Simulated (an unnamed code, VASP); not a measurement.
# ZrH: VASP beside the unnamed code

```
Zr H
1.0
     3.24279    0.01621    0.01621
     0.01621    3.24279    0.01621
     0.02474    0.02474    4.94800
Zr H
2 2
Direct
  0.00000 0.50000 0.00000
  0.50000 0.00000 0.50000
  0.00000 0.00000 0.75000
  0.00000 0.00000 0.25000
```

Change from the starting cell: equal xy, yz and zx shear strains of +1 %, PAW files.

Alike in both runs: task electric field gradients; functional PBEsol; k mesh 9 × 9 × 6; occupations fermi-dirac, width 0.02 eV; no spin polarisation.

```csv
,VASP,unnamed code
version,VASP 6.6.1,unnamed code
potentials or method,"VASP PAW PBE potentials, release 64 (Zr_sv, H)","PAW with the unnamed code's default frozen-core files, scalar-relativistic"
plane-wave cutoff (eV),400,420
valence electrons in the cell,26,26
```

```csv
,VASP,unnamed code,unnamed code less VASP
pressure (GPa),-2.9,-2.6,+0.32
"traceless stress, the component that is largest in VASP (GPa)",1.06,1.05,-0.008
rms of the force components (eV/Å),0.032,0.032,-0.0001
size of Vzz on the site where it differs most (V/Å²),78.6,75.8,-2.80
```

VASP's potentials were made for PBE, not for PBEsol. Atom by atom the forces differ by 0.000 eV/Å (rms over components). With one functional, cell and mesh, what is left measures potentials, basis and numerics.

Time and hardware:

|  | VASP | unnamed code |
| --- | --- | --- |
| wall time | not given | 3.6 s |
| run on | 1 core | 1 thread |
| processor | Intel Xeon 8259CL | Intel Xeon 6975P-C (Granite Rapids) |
| launch command | `mpirun -np 1 vasp_std > vasp.out` | `dft run input.yaml --threads 1 --pin off --max-ram 4096MiB --backend cpu --events-out ev --progress --plain --runs-dir out` |

Each time is that of a single run on a host shared with other jobs, which can slow it. A time includes anything else that the run computed. The unnamed code was a development build.
